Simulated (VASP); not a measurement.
WF:

```
W F
1.0
     1.36589    0.78860    5.06960
    -1.36589    0.78860    5.06960
     0.00000   -1.57719    5.06960
W F
1 1
Direct
  0.81412 0.81412 0.81412
  0.93712 0.93712 0.93712
```

| Quantity | Value |
| --- | --- |
| Program | VASP 6.6.1 |
| Task | relaxation of cell and atoms |
| Functional | PBE |
| Potentials or basis | VASP PAW PBE potentials, release 64 (W_sv, F) |
| Cutoff | 600 eV |
| k mesh | 11 × 11 × 11 |
| Occupations | fermi-dirac, width 0.05 eV |
| Spin | no spin polarisation |

At the start: pressure 1.7 GPa; volume 16.38 Å³/atom.

Q: Where does the relaxation end?

A: Over 13 steps the energy falls by 3.8 meV/atom and the volume is 15.77 Å³/atom (-3.7 %); space group R3m (No. 160, to 0.1 Å) before and after.

The path:
| step | energy change (eV) | largest force (eV/Å) | pressure (GPa) | volume (Å³) |
| --- | --- | --- | --- | --- |
| 1 | 0.0000 | 0.3973 | 1.67 | 32.76 |
| 2 | 0.0352 | 1.2184 | -5.45 | 33.58 |
| 3 | -0.0026 | 0.0168 | 0.05 | 32.93 |
| 4 | -0.0026 | 0.0275 | 0.10 | 32.92 |
| 5 | -0.0030 | 0.0562 | -0.44 | 32.99 |
| 6 | -0.0030 | 0.0549 | -0.42 | 32.99 |
| 7 | -0.0036 | 0.0536 | -0.39 | 32.89 |
| 8 | -0.0051 | 0.0560 | -0.26 | 32.58 |
| 9 | -0.0070 | 0.0858 | 0.13 | 31.98 |
| 10 | -0.0045 | 0.2433 | 1.46 | 30.77 |
| 11 | -0.0070 | 0.1595 | 0.57 | 31.65 |
| 12 | -0.0073 | 0.1076 | 0.40 | 31.61 |
| 13 | -0.0076 | 0.0054 | 0.06 | 31.54 |

Final structure:
```
W F
1.0
     1.36851    0.79011    4.86136
    -1.36851    0.79011    4.86136
     0.00000   -1.58021    4.86136
W F
1 1
Cartesian
  0.0000 0.0000 11.8240
  0.0000 0.0000 13.7162
```

Caveat: an odd number of electrons without spin polarisation forces a metal; a magnetic or distorted state may lie lower.

The PBE cell relaxation behind this (2 atoms in its input) took 34 min of wall time on one MPI rank of Intel Xeon 6975P-C (Granite Rapids). Launch command: `mpirun -np 1 vasp_std > vasp.out`. The host was shared with other jobs.
